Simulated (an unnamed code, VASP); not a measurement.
## One calculation of CdTeS4, two programs

INCAR

```
PREC = Accurate
ENCUT = 520
EDIFF = 1E-6
ISMEAR = 0
SIGMA = 0.1
LREAL = F
LASPH = T
NELM = 100
ALGO = Normal
ISIF = 2
LWAVE = F
LCHARG = F
GGA = PE
NBANDS = 30
```

File KPOINTS:

```
regular mesh
0
Gamma
  4 4 4
```

File POSCAR:

```
CdTeS4
1.0
    0.0000000000      4.1103442400      4.1103442400
    4.1103442400      0.0000000000      4.1103442400
    4.1103442400      4.1103442400      0.0000000000
Cd Te S
1 1 4
Direct
    0.7500000000      0.7500000000      0.7500000000
    0.0000000000      0.0000000000      0.0000000000
    0.3750000000      0.3750000000      0.8750000000
    0.3750000000      0.8750000000      0.3750000000
    0.8750000000      0.3750000000      0.3750000000
    0.3750000000      0.3750000000      0.3750000000
```

Input for the unnamed code:

```yaml
crystal:
  lattice:
    - [0.0, 4.11034424, 4.11034424]
    - [4.11034424, 0.0, 4.11034424]
    - [4.11034424, 4.11034424, 0.0]
  atoms:
    - { symbol: Cd, position: [0.75, 0.75, 0.75] }
    - { symbol: Te, position: [0.0, 0.0, 0.0] }
    - { symbol: S, position: [0.375, 0.375, 0.875] }
    - { symbol: S, position: [0.375, 0.875, 0.375] }
    - { symbol: S, position: [0.875, 0.375, 0.375] }
    - { symbol: S, position: [0.375, 0.375, 0.375] }
basis:
  ecutwfc: 420
kpoints:
  mp_grid: { grid: [4, 4, 4] }
hamiltonian:
  xc: pbe
scf:
  occupations: { method: gaussian, width: 0.1 }
  lower_state_search: "off"
output:
  forces: true
  stress: true
  eigenvalues: true
```

Change from the starting cell: species swapped into the MgCu4Sn type (F-43m, No. 216).

Alike in both runs: task single point; functional PBE; k mesh 4 × 4 × 4; occupations gaussian, width 0.1 eV; no spin polarisation.

|  | VASP | unnamed code |
| --- | --- | --- |
| version | VASP 6.6.1 | unnamed code |
| potentials or method | VASP PAW PBE potentials, release 64 (Cd, Te, S) | scalar-relativistic, plane waves, PAW |
| plane-wave cutoff (eV) | 520 | 420 |
| valence electrons in the cell | 42 | 60 |

```csv
,VASP,unnamed code,unnamed code less VASP
gap on the k mesh at the Fermi level (eV),none,none,-
pressure (GPa),-6.4,-6.4,+0.02
```

A gap of «none» marks a metal or a gap that the smearing closes. VASP's potentials hold 42 valence electrons a cell and the unnamed code's 60, so a difference there can come from the potentials and not from the codes.

Neither program's run includes spin-orbit coupling.

Cost of the runs:

|  | unnamed code | VASP |
| --- | --- | --- |
| wall time | 7 s | not given |
| run on | 1 thread | 1 core |
| processor | Intel Xeon at 2.5 GHz (Skylake/Cascade Lake) | Intel Xeon 6975P-C (Granite Rapids) |
| launch command | `dft run input.yaml --threads 1 --pin off --max-ram 2560MiB --backend cpu --events-out ev --progress --plain --runs-dir out` | `mpirun -np 1 vasp_std > vasp.out` |

Each run was timed once on a host shared with other jobs, which can slow it. A run may also have computed things that aren't shown. The unnamed code was a development build. These times show the scale of the cost.
